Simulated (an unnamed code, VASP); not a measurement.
## One calculation of Re, two programs

```
Re
1.0
     2.73919    0.00000    0.00000
    -1.36959    2.37221    0.00000
     0.00000    0.00000    4.41187
Re
2
Cartesian
  0.0000 1.5815 1.1030
  1.3696 0.7907 3.3089
```

Alike in both runs: task single point; functional LDA; k mesh 13 × 13 × 7; occupations fermi-dirac, width 0.1 eV; no spin polarisation.

```csv
,VASP,unnamed code
version,VASP 6.6.1,unnamed code
potentials or method,"VASP PAW LDA potentials, release 64 (Re), cutoff 600 eV","plane waves (420 eV) with PAW, scalar-relativistic"
valence electrons in the cell,14,30
```

The unnamed code gave:

* pressure (GPa): 0.0
* traceless stress, the component that is largest in VASP (GPa): 0.00

Q: Which values does VASP return?

A: Pressure (GPa): 1.7; traceless stress, the component that is largest in VASP (GPa): -0.11.

LDA's correlation is that of Perdew and Zunger in VASP and of Perdew and Wang (1992) in the unnamed code. VASP's potentials hold 14 valence electrons a cell and the unnamed code's 30, so a difference there can come from the potentials and not from the codes.

Spin-orbit coupling is off throughout.

Cost of the runs:

- unnamed code: 0.89 s of wall time on 2 threads of an Intel Xeon 6975P-C (Granite Rapids), started by `dft run input.yaml --threads 2 --pin off --max-ram 5120MiB --backend cpu --events-out ev --progress --plain --runs-dir out`.

Each run was timed once on a shared host, so it is rough. A time includes anything else that the run computed. The unnamed code was a development build.
